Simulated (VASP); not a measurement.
# InP (F-43m) in VASP: band structure with PBE0

Aim: the band structure of InP with PBE0.

Program: VASP 6.6.1. These are calculated values, not measurements. Logs are shortened: lines on timing, memory, paths and dates and some standing lists are left out, and cuts for length are marked.

**1. The cell of the first run**

The structure is cubic, space group F-43m (No. 216). Conventional cell: a = 5.861 Å, b = 5.861 Å, c = 5.861 Å, α = 90.00°, β = 90.00°, γ = 90.00°. Within 3.3 Å of In (site symmetry -43m) lie 4 P at 2.54 Å. Within 3.3 Å of P (site symmetry -43m) lie 4 In at 2.54 Å.

**2. Band structure, PBE0**

Contents of POSCAR:

```
InP
1.0
    0.0000000000      2.9305000000      2.9305000000
    2.9305000000      0.0000000000      2.9305000000
    2.9305000000      2.9305000000      0.0000000000
In P
1 1
Direct
    0.0000000000      0.0000000000      0.0000000000
    0.7500000000      0.7500000000      0.7500000000
```

Contents of INCAR.step1:

```
SYSTEM = InP
ISMEAR   = 0              ! smearing method
SIGMA    = 0.03           ! smearing width, eV
LWAVE    = .TRUE.         ! write WAVECAR
LCHARG   = .FALSE.        ! write CHGCAR
NBANDS   = 21             ! bands
PREC     = Accurate       ! precision mode
LASPH    = .TRUE.         ! aspherical terms in the spheres
LREAL    = .FALSE.        ! projectors in reciprocal space
ALGO     = Normal         ! electronic algorithm
EDIFF    = 1E-6           ! SCF threshold, eV
NELM     = 120            ! most SCF steps
GGA_COMPAT= .FALSE.      
ENCUT    = 290            ! plane-wave cutoff, eV
EFERMI   = MIDGAP       
GGA      = PE             ! functional
```

Contents of INCAR.step2:

```
SYSTEM = InP
GGA      = PE             ! functional
LHFCALC  = .TRUE.         ! exact exchange
AEXX     = 0.25           ! exact-exchange fraction
ISMEAR   = 0              ! smearing method
SIGMA    = 0.03           ! smearing width, eV
LWAVE    = .FALSE.        ! write WAVECAR
LCHARG   = .FALSE.        ! write CHGCAR
NBANDS   = 21             ! bands
PREC     = Accurate       ! precision mode
LASPH    = .TRUE.         ! aspherical terms in the spheres
LREAL    = .FALSE.        ! projectors in reciprocal space
ALGO     = Normal         ! electronic algorithm
EDIFF    = 1E-6           ! SCF threshold, eV
NELM     = 120            ! most SCF steps
GGA_COMPAT= .FALSE.      
ENCUT    = 290            ! plane-wave cutoff, eV
EFERMI   = MIDGAP       
PRECFOCK = Fast         
HFRCUT   = -1           
ISTART   = 1
```

Contents of KPOINTS:

```
Automatic mesh
0
Gamma
  4 4 4
  0 0 0
```

Contents of KPOINTS_OPT:

```
path GXWKGLUWLK,UX
6
line-mode
reciprocal
 0.0000000000  0.0000000000  0.0000000000  G
 0.5000000000  0.0000000000  0.5000000000  X

 0.5000000000  0.0000000000  0.5000000000  X
 0.5000000000  0.2500000000  0.7500000000  W

 0.5000000000  0.2500000000  0.7500000000  W
 0.3750000000  0.3750000000  0.7500000000  K

 0.3750000000  0.3750000000  0.7500000000  K
 0.0000000000  0.0000000000  0.0000000000  G

 0.0000000000  0.0000000000  0.0000000000  G
 0.5000000000  0.5000000000  0.5000000000  L

 0.5000000000  0.5000000000  0.5000000000  L
 0.6250000000  0.2500000000  0.6250000000  U

 0.6250000000  0.2500000000  0.6250000000  U
 0.5000000000  0.2500000000  0.7500000000  W

 0.5000000000  0.2500000000  0.7500000000  W
 0.5000000000  0.5000000000  0.5000000000  L

 0.5000000000  0.5000000000  0.5000000000  L
 0.3750000000  0.3750000000  0.7500000000  K

 0.6250000000  0.2500000000  0.6250000000  U
 0.5000000000  0.0000000000  0.5000000000  X
```

Potentials or basis: VASP PAW PBE potentials, release 64 (In_d, P).

Started as:

```sh
$ cat potpaw_PBE.64/In_d/POTCAR potpaw_PBE.64/P/POTCAR > POTCAR
$ cp INCAR.step1 INCAR
$ mpirun -np 1 vasp_std > vasp.out
$ cp INCAR.step2 INCAR
$ mpirun -np 1 vasp_std > vasp.out
```

OUTCAR:

```text
SYSTEM = InP
   GGA = PE
   LHFCALC = .TRUE.
   AEXX = 0.25
   ISMEAR = 0
   PREC = Accurate
   LASPH = .TRUE.
   LREAL = .FALSE.
   EDIFF = 1E-6
   NELM = 120
   ENCUT = 290
   EFERMI = MIDGAP
   PRECFOCK = Fast
   ISTART = 1

 Found      8 irreducible k-points:

 Following reciprocal coordinates:
            Coordinates               Weight
  0.000000  0.000000  0.000000      1.000000
  0.250000  0.000000  0.000000      8.000000
  0.500000  0.000000  0.000000      4.000000
  0.250000  0.250000  0.000000      6.000000
  0.500000  0.250000  0.000000     24.000000
 -0.250000  0.250000  0.000000     12.000000
   k-points           NKPTS =      8   k-points in BZ     NKDIM =     64   number of bands    NBANDS=     21
   number of dos      NEDOS =    301   number of ions     NIONS =      2
   total plane-waves  NPLWV =  13824
   dimension x,y,z NGX =    24 NGY =   24 NGZ =   24
   dimension x,y,z NGXF=    48 NGYF=   48 NGZF=   48
   ions per type =               1   1
   NGX,Y,Z   is equivalent  to a cutoff of   9.63,  9.63,  9.63 a.u.
   NGXF,Y,Z  is equivalent  to a cutoff of  19.25, 19.25, 19.25 a.u.
 SYSTEM =  InP
   PREC   = accura    normal or accurate (medium, high low for compatibility)
   ISTART =      1    job   : 0-new  1-cont  2-samecut
   ICHARG =      0    charge: 1-file 2-atom 10-const
   ISPIN  =      1    spin polarized calculation?
   LNONCOLLINEAR =      F non collinear calculations
   LSORBIT =      F    spin-orbit coupling
   LASPH  =      T    aspherical Exc in radial PAW
   ENCUT  =  290.0 eV  21.31 Ry    4.62 a.u.   5.75  5.75  5.75*2*pi/ulx,y,z
   NELM   =    120;   NELMIN=  2; NELMDL=  0     # of ELM steps
   EDIFF  = 0.1E-05   stopping-criterion for ELM
   LREAL  =      F    real-space projection
   EDIFFG = 0.1E-04   stopping-criterion for IOM
   NSW    =      0    number of steps for IOM
   IBRION =     -1    ionic relax: 0-MD 1-quasi-New 2-CG
   NFREE  =      0    steps in history (QN), initial steepest desc. (CG)
   ISIF   =      0    stress and relaxation
   ISYM   =      3    0-nonsym 1-usesym 2-fastsym
   POTIM  = 0.5000    time-step for ionic-motion
   TEBEG  =    0.0;   TEEND  =   0.0 temperature during run

   SCALEE = 1.0000    scale energy and forces
   PSTRESS=    0.0 pullay stress
   NELECT =      18.0000    total number of electrons
   NUPDOWN=      -1.0000    fix difference up-down
   EMIN   =  10.00;   EMAX   =-10.00  energy-range for DOS
   EFERMI =   0.00;   METHOD = MIDGAP
   ISMEAR =     0;   SIGMA  =   0.03  broadening in eV -4-tet -1-fermi 0-gaus
   EFERMI_NEDOS =   21; number of points for ismear=-14 and -15
   IALGO  =     38    algorithm
   IMIX   =      1    mixing-type and parameters
     AMIX     =   0.40;   BMIX     =  1.00
     AMIX_MAG =   1.60;   BMIX_MAG =  1.00
  volume/ion in A,a.u.               =      25.17       169.83
  Fermi-wavevector in a.u.,A,eV,Ry     =   1.162021  2.195901 18.371846  1.350293
  Thomas-Fermi vector in A             =   2.298587
   LORBIT       =      0    0 simple, 1 ext, 2 COOP (PROOUT), +10 PAW based schemes
   GGA     = PE    functional components
   LHFCALC =     T    Hartree Fock is set to
   PRECFOCK=fast      Normal, Fast or Accurate (Low or Medium for compatibility)
   ENCUT4O =  -1.0   cutoff for four orbital integrals eV
   NKREDX  =     1    reduce k-point grid by
   NKREDY  =     1    reduce k-point grid by
   NKREDZ  =     1    reduce k-point grid by
   AEXX    =    0.2500 exact exchange contribution
   HFSCREEN=    0.0000 screening length (either q_TF or 0.3 A-1)
   HFSCREENC=   0.0000 screening length for correlation (either q_TF or 0.3 A-1)
   ENCUTFOCK=  -1.0 apply spherical cutoff to Coloumb kernel
   IVDW    =     0    specifies the selected vdW correction
   LEPSILON=     F    determine dielectric tensor
   LRPA    =     F    only Hartree local field effects (RPA)

   CSHIFT  =0.1000    complex shift for real part using Kramers Kronig

   OMEGAMAX=  -1.0    maximum frequency
 non-spin polarized calculation
 Gauss-broadening in eV      SIGMA  =   0.03
  energy-cutoff  :      290.00
  volume of cell :       50.33
 maximum number of plane-waves:       588
 NGX is ok and might be reduce to    24

 number of electron      18.0000024 magnetization

 Free energy of the ion-electron system (eV)
  ---------------------------------------------------
  ext. energy  EPLUGINS =         0.00000000
  ---------------------------------------------------
  free energy    TOTEN  =       -10.79243406 eV

  energy without entropy =      -10.79243406  energy(sigma->0) =      -10.79243406

  exchange ACFDT corr.  =         0.00000000  see jH, gK, PRB 81, 115126

 E-fermi :   5.5366     XC(G=0):  -7.3369

 val. band max:        4.4291479636   @ k =   0.0000   0.0000   0.0000
 cond. band min:       6.6440180486   @ k =   0.0000   0.0000   0.0000
 fundamental gap:      2.2148700850
 Fermi energy:         5.5365830061

 k-point     1 :       0.0000    0.0000    0.0000
  band No.  band energies     occupation
      1     -11.5092      2.00000
      2     -11.5092      2.00000
      3     -11.5092      2.00000
      4     -11.3471      2.00000
      5     -11.3471      2.00000
      6      -8.4062      2.00000
[... 13 lines left out ...]
     20      19.8821      0.00000
     21      28.9969      0.00000

 k-point     2 :       0.2500    0.0000    0.0000
  band No.  band energies     occupation
      1     -11.5700      2.00000
      2     -11.4860      2.00000
      3     -11.4860      2.00000
      4     -11.3457      2.00000
      5     -11.3456      2.00000
      6      -7.6420      2.00000
[... 13 lines left out ...]
     20      23.3982      0.00000
     21      23.7985      0.00000

 k-point     3 :       0.5000    0.0000    0.0000
  band No.  band energies     occupation
      1     -11.6258      2.00000
      2     -11.4694      2.00000
      3     -11.4694      2.00000
      4     -11.3355      2.00000
      5     -11.3354      2.00000
      6      -6.5117      2.00000
[... 13 lines left out ...]
     20      24.8136      0.00000
     21      26.0452      0.00000

 k-point     4 :       0.2500    0.2500    0.0000
  band No.  band energies     occupation
      1     -11.6104      2.00000
      2     -11.4580      2.00000
      3     -11.4580      2.00000
      4     -11.3709      2.00000
      5     -11.3312      2.00000
      6      -7.3901      2.00000
[... 13 lines left out ...]
     20      22.9892      0.00000
     21      22.9892      0.00000

 k-point     5 :       0.5000    0.2500    0.0000
  band No.  band energies     occupation
      1     -11.6498      2.00000
      2     -11.4456      2.00000
      3     -11.4341      2.00000
      4     -11.3683      2.00000
      5     -11.3280      2.00000
      6      -6.2137      2.00000
[... 13 lines left out ...]
     20      23.3575      0.00000
     21      23.3779      0.00000

 k-point     6 :      -0.2500    0.2500    0.0000
  band No.  band energies     occupation
      1     -11.6204      2.00000
      2     -11.4618      2.00000
      3     -11.4555      2.00000
      4     -11.3496      2.00000
      5     -11.3433      2.00000
      6      -6.6362      2.00000
[... 13 lines left out ...]
     20      23.5680      0.00000
     21      24.0636      0.00000

 [... further k-points ...]

------------------------ aborting loop because EDIFF is reached ----------------------------------------

 VOLUME and BASIS-vectors are now :
 -----------------------------------------------------------------------------
  energy-cutoff  :      290.00
  volume of cell :       50.33
      direct lattice vectors                 reciprocal lattice vectors
     0.000000000  2.930500000  2.930500000    -0.170619348  0.170619348  0.170619348
     2.930500000  0.000000000  2.930500000     0.170619348 -0.170619348  0.170619348
     2.930500000  2.930500000  0.000000000     0.170619348  0.170619348 -0.170619348

 POSITION                                       TOTAL-FORCE (eV/Angst)
 -----------------------------------------------------------------------------------
      0.00000      0.00000      0.00000        -0.000000     -0.000000     -0.000000
      4.39575      4.39575      4.39575         0.000000      0.000000      0.000000
 -----------------------------------------------------------------------------------
    total drift:                               -0.000065     -0.000071     -0.000040

  FREE ENERGIE OF THE ION-ELECTRON SYSTEM (eV)
  ---------------------------------------------------
  free  energy   TOTEN  =       -10.7924340635 eV

  energy  without entropy=      -10.7924340635  energy(sigma->0) =      -10.79243406
```

It took 7.1 min on 1 thread of AMD EPYC 9R45 (Zen 5), shared host; peak memory 0.12 GiB.

Results:

- Free energy: -10.7924 eV
- Band gap on the k mesh: 2.21 eV
- Band gap along the path: 2.21 eV

Levels at the corners of the path, in eV from the valence-band top:
```tsv
point	band 6	band 7	band 8	band 9	band 10	band 11	band 12	band 13
Γ	-12.84	0.00	0.00	0.00	2.21	5.63	5.63	5.63
X	-10.22	-6.32	-2.58	-2.58	3.05	3.70	11.18	11.66
X	-10.22	-6.32	-2.58	-2.58	3.05	3.70	11.18	11.66
W	-10.12	-6.14	-3.26	-3.18	5.75	6.14	7.23	7.75
W	-10.12	-6.14	-3.26	-3.18	5.75	6.14	7.23	7.75
K	-10.22	-6.14	-3.66	-2.16	3.75	6.02	9.30	9.35
K	-10.22	-6.14	-3.66	-2.16	3.75	6.02	9.30	9.35
Γ	-12.84	0.00	0.00	0.00	2.21	5.63	5.63	5.63
Γ	-12.84	0.00	0.00	0.00	2.21	5.63	5.63	5.63
L	-10.94	-6.33	-1.08	-1.08	2.97	6.38	6.38	8.75
L	-10.94	-6.33	-1.08	-1.08	2.97	6.38	6.38	8.75
U	-10.22	-6.14	-3.66	-2.16	3.75	6.02	9.30	9.35
U	-10.22	-6.14	-3.66	-2.16	3.75	6.02	9.30	9.35
W	-10.12	-6.14	-3.26	-3.18	5.75	6.14	7.23	7.75
W	-10.12	-6.14	-3.26	-3.18	5.75	6.14	7.23	7.75
L	-10.94	-6.33	-1.08	-1.08	2.97	6.38	6.38	8.75
L	-10.94	-6.33	-1.08	-1.08	2.97	6.38	6.38	8.75
K	-10.22	-6.14	-3.66	-2.16	3.75	6.02	9.30	9.35
U	-10.22	-6.14	-3.66	-2.16	3.75	6.02	9.30	9.35
X	-10.22	-6.32	-2.58	-2.58	3.05	3.70	11.18	11.66
```

Caveat: the k points lie up to 0.46 Å⁻¹ apart; spin-orbit coupling is left out, which moves the levels of the heavy elements.
